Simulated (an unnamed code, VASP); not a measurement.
Te2Mo: VASP beside the unnamed code

```
Te Mo
1.0
     3.51820    0.00000    0.00000
    -1.75910    3.04685    0.00000
     0.00000    0.00000   13.97360
Te Mo
4 2
Cartesian
  0.0000 2.0312 8.6776
  1.7591 1.0156 1.6908
  0.0000 2.0312 12.2828
  1.7591 1.0156 5.2960
  0.0000 2.0312 3.4934
  1.7591 1.0156 10.4802
```

Alike in both runs: task single point; functional PBEsol; k mesh 7 × 7 × 2; occupations gaussian, width 0.05 eV; collinear spin.

|  | VASP | unnamed code |
| --- | --- | --- |
| version | VASP 6.6.1 | unnamed code |
| potentials or method | VASP PAW PBE potentials, release 64 (Te, Mo_sv) | scalar-relativistic, plane waves, PAW |
| plane-wave cutoff (eV) | 500 | 420 |
| valence electrons in the cell | 52 | 92 |

```csv
,VASP,unnamed code,unnamed code less VASP
gap on the k mesh at the Fermi level (eV),0.81,0.82,+0.007
least direct gap on the mesh (eV),1.25,1.25,-0.003
pressure (GPa),-1.0,-1.1,-0.13
"traceless stress, the component that is largest in VASP (GPa)",0.47,0.40,-0.071
rms of the force components (eV/Å),0.029,0.042,+0.0138
net moment per atom (μB),0.00,0.00,0.000
```

VASP's potentials were made for PBE, not for PBEsol. Atom by atom the forces differ by 0.014 eV/Å (rms over components). The functional is the same, so the differences come from potentials, cutoffs and numerics. VASP's potentials hold 52 valence electrons a cell and the unnamed code's 92, so a difference there can come from the potentials and not from the codes. The unnamed code's warnings: seeded moment not kept.

Neither program's run includes spin-orbit coupling.

Cost of the runs:

- unnamed code: 10 s of wall time on 4 threads of an Intel Xeon Platinum 8259CL (Skylake/Cascade Lake), started by `dft run input.yaml --threads 4 --pin off --max-ram 6144MiB --backend cpu --events-out ev --progress --plain --runs-dir out`.

Each run was timed once on a shared host, so it is rough. A time includes anything else that the run computed. The unnamed code was a development build. These times show the scale of the cost.
